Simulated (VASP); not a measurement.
Crystal: Ti.

```
Ti
1.0
     2.44612   -3.37885    0.00000
     2.44612    3.37885    0.00000
     0.00000    0.00000    2.28914
Ti
1
Cartesian
  0.0000 0.0000 0.0000
```

The cell was generated, and may not be a known phase.

* Program: VASP 6.6.1
* Task: relaxation of cell and atoms
* Functional: PBE
* Potentials or basis: VASP PAW PBE potentials, release 64 (Ti_sv)
* Cutoff: 600 eV
* k mesh: 4 × 4 × 8
* Occupations: gaussian, width 0.1 eV
* Spin: no spin polarisation

At the start: pressure -8.0 GPa; volume 37.84 Å³/atom.

Where does the relaxation end?

Over 13 steps the energy falls by 2040.6 meV/atom and the volume is 17.78 Å³/atom (-53.0 %); space group Cmmm (No. 65, to 0.1 Å) before, P6/mmm (No. 191, to 0.1 Å).

The path:
| step | energy change (eV) | largest force (eV/Å) | pressure (GPa) | volume (Å³) |
| --- | --- | --- | --- | --- |
| 1 | 0.0000 | 0.0000 | -7.96 | 37.84 |
| 2 | -0.7416 | 0.0000 | -9.21 | 28.31 |
| 3 | -1.6547 | 0.0000 | 6.68 | 17.80 |
| 4 | -1.8520 | 0.0000 | 10.24 | 16.17 |
| 5 | -1.8561 | 0.0000 | 12.36 | 15.88 |
| 6 | -1.9829 | 0.0000 | 1.76 | 17.54 |
| 7 | -1.9984 | 0.0000 | -2.43 | 18.35 |
| 8 | -1.9988 | 0.0000 | -3.42 | 18.54 |
| 9 | -2.0306 | 0.0000 | -2.79 | 18.30 |
| 10 | -2.0368 | 0.0000 | -2.03 | 18.16 |
| 11 | -2.0404 | 0.0000 | 0.41 | 17.72 |
| 12 | -2.0404 | 0.0000 | 0.27 | 17.74 |
| 13 | -2.0406 | 0.0000 | 0.08 | 17.78 |

Final structure:
```
Ti
1.0
     1.37843   -2.38991    0.00000
     1.37843    2.38991    0.00000
     0.00000    0.00000    2.69858
Ti
1
Direct
  0.00000 0.00000 0.00000
```

Caveat: the k points lie up to 0.66 Å⁻¹ apart in the final cell; the volume moved by over 15 % at a fixed basis, so the end points are rough.

Cost: the PBE cell relaxation behind this took 3.7 min of wall time on one MPI rank of AMD EPYC 9R45 (Zen 5). Launch command: `mpirun -np 1 vasp_std > vasp.out`. The host was shared, so the time is rough.
